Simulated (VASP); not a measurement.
ZrF:

```xyz
2
Lattice="3.2318 0.0000 0.0000 0.0000 3.2318 0.0000 0.0000 0.0000 3.2318" Properties=species:S:1:pos:R:3 pbc="T T T"
Zr    1.6159    1.6159    1.6159
F     0.0000    0.0000    0.0000
```

The cell was generated, and may not be a known phase.

| Property | Result |
| --- | --- |
| Program | VASP 6.6.1 |
| Task | relaxation of cell and atoms |
| Functional | PBE |
| Potentials or basis | VASP PAW PBE potentials, release 64 (Zr_sv, F) |
| Cutoff | 600 eV |
| k mesh | 6 × 6 × 6 |
| Occupations | gaussian, width 0.1 eV |
| Spin | no spin polarisation |

At the start: pressure -7.9 GPa; volume 16.88 Å³/atom.

Question: How do energy, volume and symmetry change on relaxing?

Answer: Over 3 steps the energy falls by 49.7 meV/atom and the volume is 15.08 Å³/atom (-10.7 %); space group Pm-3m (No. 221, to 0.1 Å) before and after.

The path:
| step | energy change (eV) | largest force (eV/Å) | pressure (GPa) | volume (Å³) |
| --- | --- | --- | --- | --- |
| 1 | 0.0000 | 0.0000 | -7.87 | 33.76 |
| 2 | -0.0985 | 0.0000 | 0.94 | 29.86 |
| 3 | -0.0994 | 0.0000 | 0.07 | 30.15 |

Final structure:
```
CELL_PARAMETERS angstrom
3.11246 0.00000 0.00000
0.00000 3.11246 0.00000
0.00000 0.00000 3.11246
ATOMIC_POSITIONS crystal
Zr 0.50000 0.50000 0.50000
F 0.00000 0.00000 0.00000
```

Caveat: an odd number of electrons without spin polarisation forces a metal; a magnetic or distorted state may lie lower.

A run of the PBE cell relaxation behind this (2 atoms in its input) needed 15 s of wall time on one MPI rank of Intel Xeon 8481C. The command was `mpirun -np 1 vasp_std > vasp.out`. The host was shared, so the time is rough.
